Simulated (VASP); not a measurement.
Crystal: InTeO2.

```
CELL_PARAMETERS angstrom
3.65684 0.00000 0.00000
-1.82842 3.16692 0.00000
0.00000 -2.11128 6.43796
ATOMIC_POSITIONS crystal
In 0.50000 0.00000 0.50000
O 0.10610 0.21220 0.31830
O 0.89390 0.78780 0.68170
Te 0.00000 0.00000 0.00000
```

Base run:

- Program: VASP 6.6.1
- Functional: r2SCAN
- Potentials or basis: VASP PAW PBE potentials, release 64 (In_d, O, Te)
- Cutoff: 660 eV
- k mesh: 6 × 6 × 6
- Occupations: fermi-dirac, width 0.1 eV
- Spin: no spin polarisation

Its results: band gap on the k mesh zero (an odd number of electrons rules out a gap without spin polarisation); pressure -6.1 GPa; largest force 2.622 eV/Å.

**Question.** The run is repeated on the same cell with these changes: occupations from fermi-dirac, width 0.1 eV to tetrahedron; dispersion from none to D4. What comes out?

**Answer.** Band gap on the k mesh zero (an odd number of electrons rules out a gap without spin polarisation); pressure -6.6 GPa; largest force 2.600 eV/Å.

Caveats: the PAW data sets were made with another functional, which shifts forces and pressure a little; spin-orbit coupling is left out, which moves the levels of the heavy elements; an odd number of electrons without spin polarisation forces a metal; a magnetic or distorted state may lie lower; the stress differs along the axes, from -14 to 10 GPa (at least some runs); the stress differs along the axes, from -15 to 9 GPa (at least some runs); tetrahedron occupations give inexact forces and stress in metals (at least some runs).

Wall-clock times with 4 atoms in the input: r2SCAN+D4 single point, 2.6 min; r2SCAN single point, 2.9 min. They ran on one MPI rank of Intel Xeon 6975P-C (Granite Rapids). Launch command: `mpirun -np 1 vasp_std > vasp.out`. Each time covers all that its run computed. The hosts were shared, so the times are rough.
